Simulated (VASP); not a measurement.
Te2Mo: single point with r2SCAN+rVV10

The system is Te2Mo.

```
Te Mo
1.0
     0.00000    3.30128    3.30128
     3.30128    0.00000    3.30128
     3.30128    3.30128    0.00000
Te Mo
2 1
Cartesian
  4.9519 4.9519 4.9519
  1.6506 1.6506 1.6506
  0.0000 0.0000 0.0000
```

```json
{
  "Program": "VASP 6.6.1",
  "Task": "single point",
  "Functional": "r2SCAN",
  "Dispersion": "rVV10",
  "Potentials or basis": "VASP PAW PBE potentials, release 64 (Te, Mo_sv)",
  "Cutoff": "550 eV",
  "k mesh": "6 × 6 × 6",
  "Occupations": "fermi-dirac, width 0.03 eV",
  "Spin": "no spin polarisation",
  "Dipole correction": "no",
  "Further INCAR settings": "ALGO = Normal; EDIFF = 1e-06; NBANDS = 20"
}
```

```json
{"Pressure": "0.4 GPa", "Band gap on the k mesh": "zero (bands 13 and 14 overlap by 0.92 eV)"}
```

Levels at points of the mesh, in eV from the Fermi level:
| k point | band 9 | band 10 | band 11 | band 12 | band 13 | band 14 | band 15 | band 16 | band 17 | band 18 |
| --- | --- | --- | --- | --- | --- | --- | --- | --- | --- | --- |
| (0.00, 0.00, 0.00) | -5.35 | -0.79 | -0.79 | 0.16 | 0.16 | 0.16 | 3.53 | 3.53 | 3.53 | 3.67 |
| (0.50, 0.00, 0.00) | -3.41 | -2.76 | -2.76 | -2.40 | -0.47 | -0.47 | 1.55 | 3.45 | 3.45 | 6.40 |
| (0.50, 0.50, 0.00) | -5.07 | -1.82 | -1.82 | -0.90 | -0.17 | 1.54 | 2.51 | 4.04 | 4.04 | 4.07 |

Wall time 2.2 min on 1 thread of Intel(R) Xeon(R) Processor (Emerald Rapids) (shared host), peak memory 0.4 GiB.

Caveat: the PAW data sets were made with another functional, which shifts forces and pressure a little; spin-orbit coupling is left out, which moves the levels of the heavy elements.
